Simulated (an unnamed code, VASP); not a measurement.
# Two plane-wave programs on NbAl4N3

File INCAR:

```
PREC = Accurate
ENCUT = 600
EDIFF = 1E-6
ISMEAR = 0
SIGMA = 0.1
LREAL = False
LASPH = True
NELM = 150
ALGO = Normal
ISIF = 3
LWAVE = False
LCHARG = False
ISPIN = 2
MAGMOM = 0 0 0 0 0 0 0 0
LORBIT = 11
LMAXMIX = 4
GGA = PE
IBRION = 2
NSW = 90
EDIFFG = -0.04
```

The input KPOINTS:

```
Automatic mesh
0
Gamma
  4 4 4
```

Contents of POSCAR:

```
NbAl4N3
1.0
   -3.5219190000      3.5219190000      3.5219190000
    3.5219190000     -3.5219190000      3.5219190000
    3.5219190000      3.5219190000     -3.5219190000
Al Nb N
4 1 3
Direct
    0.5000000000      0.5000000000      0.5000000000
    0.0000000000      0.0000000000      0.5000000000
    0.0000000000      0.5000000000      0.0000000000
    0.5000000000      0.0000000000      0.0000000000
    0.0000000000      0.0000000000      0.0000000000
    0.0000000000      0.5000000000      0.5000000000
    0.5000000000      0.0000000000      0.5000000000
    0.5000000000      0.5000000000      0.0000000000
```

Input for the unnamed code:

```yaml
crystal:
  lattice:
    - [-3.521919, 3.521919, 3.521919]
    - [3.521919, -3.521919, 3.521919]
    - [3.521919, 3.521919, -3.521919]
  atoms:
    - { symbol: Al, position: [0.5, 0.5, 0.5] }
    - { symbol: Al, position: [0.0, 0.0, 0.5] }
    - { symbol: Al, position: [0.0, 0.5, 0.0] }
    - { symbol: Al, position: [0.5, 0.0, 0.0] }
    - { symbol: Nb, position: [0.0, 0.0, 0.0] }
    - { symbol: "N", position: [0.0, 0.5, 0.5] }
    - { symbol: "N", position: [0.5, 0.0, 0.5] }
    - { symbol: "N", position: [0.5, 0.5, 0.0] }
basis:
  ecutwfc: 420
kpoints:
  mp_grid: { grid: [4, 4, 4] }
hamiltonian:
  xc: pbe
scf:
  occupations: { method: gaussian, width: 0.1 }
  lower_state_search: "off"
output:
  forces: true
  stress: true
  eigenvalues: true
  populations: true
magnetization:
  spin_polarized: true
relax:
  adjacent_minimum: "off"
  f_tol: 0.04
  max_steps: 70
  cell: { stress_tol: 0.4 }
```

Alike in both runs: task relaxation of cell and atoms; functional PBE; k mesh 4 × 4 × 4; occupations gaussian, width 0.1 eV; collinear spin.

```csv
,VASP,unnamed code
version,VASP 6.6.1,unnamed code
potentials or method,"VASP PAW PBE potentials, release 64 (Al, Nb_sv, N), cutoff 600 eV","scalar-relativistic, plane waves, PAW"
valence electrons in the cell,40,40
```

The unnamed code gave:

- gap on the k mesh at the Fermi level, each at its own relaxed structure (eV): none
- net moment per atom (μB): 0.00
- relaxed volume (Å³/atom): 12.13
- relaxed cell length with the largest relative difference (Å): 5.014

Estimate VASP's values.

gap on the k mesh at the Fermi level, each at its own relaxed structure (eV): none; net moment per atom (μB): 0.00; relaxed volume (Å³/atom): 12.17; relaxed cell length with the largest relative difference (Å): 5.019.

A gap of «none» marks a metal or a gap that the smearing closes. The unnamed code's warnings: no starting moments.

Noted on VASP's run: the volume moved by over 15 %.

How long it took:

|  | unnamed code | VASP |
| --- | --- | --- |
| wall time | 50 s | not given |
| run on | 1 thread | 1 core |
| processor | Arm Neoverse V1 | Intel Xeon Platinum 8488C (Sapphire Rapids) |
| launch command | `dft run input.yaml --threads 1 --pin off --max-ram 2048MiB --backend cpu --events-out ev --progress --plain --runs-dir out` | `mpirun -np 1 vasp_std > vasp.out` |

Each run was timed once on a host shared with other jobs, which can slow it. The unnamed code's time covers its whole relaxation, of 9 steps. The unnamed code was a development build. These times show the scale of the cost.
